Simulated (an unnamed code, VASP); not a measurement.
One calculation of Cu3Sn2, two programs

```
Cu Sn
1.0
     4.32060    2.49450    1.86098
    -4.32060    2.49450    1.86098
     0.00000   -4.98900    1.86098
Cu Sn
3 2
Direct
  0.00000 0.50000 0.00000
  0.00000 0.00000 0.50000
  0.50000 0.00000 0.00000
  0.74874 0.74874 0.74874
  0.25126 0.25126 0.25126
```

Change from the starting cell: species swapped into the Br2Cl3 type (R-3m, No. 166).

Alike in both runs: functional PBE; k mesh 3 × 3 × 3; occupations gaussian, width 0.1 eV; no spin polarisation.

The unnamed code relaxed the structure, and its values are those at the end. VASP's run is a single point on that final structure, the one shown.

|  | VASP | unnamed code |
| --- | --- | --- |
| version | VASP 6.6.1 | unnamed code |
| potentials or method | VASP PAW PBE potentials, release 64 (Cu, Sn_d) | scalar-relativistic, plane waves, PAW |
| plane-wave cutoff (eV) | 520 | 420 |
| valence electrons in the cell | 61 | 85 |

```csv
,VASP,unnamed code,unnamed code less VASP
gap on the k mesh at the Fermi level (eV),none,none,-
pressure (GPa),0.0,-0.1,-0.10
rms of the force components (eV/Å),0.005,0.007,+0.0022
```

A gap of «none» marks a metal or a gap that the smearing closes. With one functional, cell and mesh, what is left measures potentials, basis and numerics. VASP's potentials hold 61 valence electrons a cell and the unnamed code's 85, so a difference there can come from the potentials and not from the codes.

The k mesh is coarse, so the values compare programs but aren't converged.

Run times:

- unnamed code: 60 s of wall time on 1 thread of an Arm Neoverse V1, started by `dft run input.yaml --threads 1 --pin off --max-ram 2560MiB --backend cpu --events-out ev --progress --plain --runs-dir out`.

Each time is that of a single run on a host shared with other jobs, which can slow it. The unnamed code's time covers its whole relaxation, of 16 steps. The unnamed code was a development build.
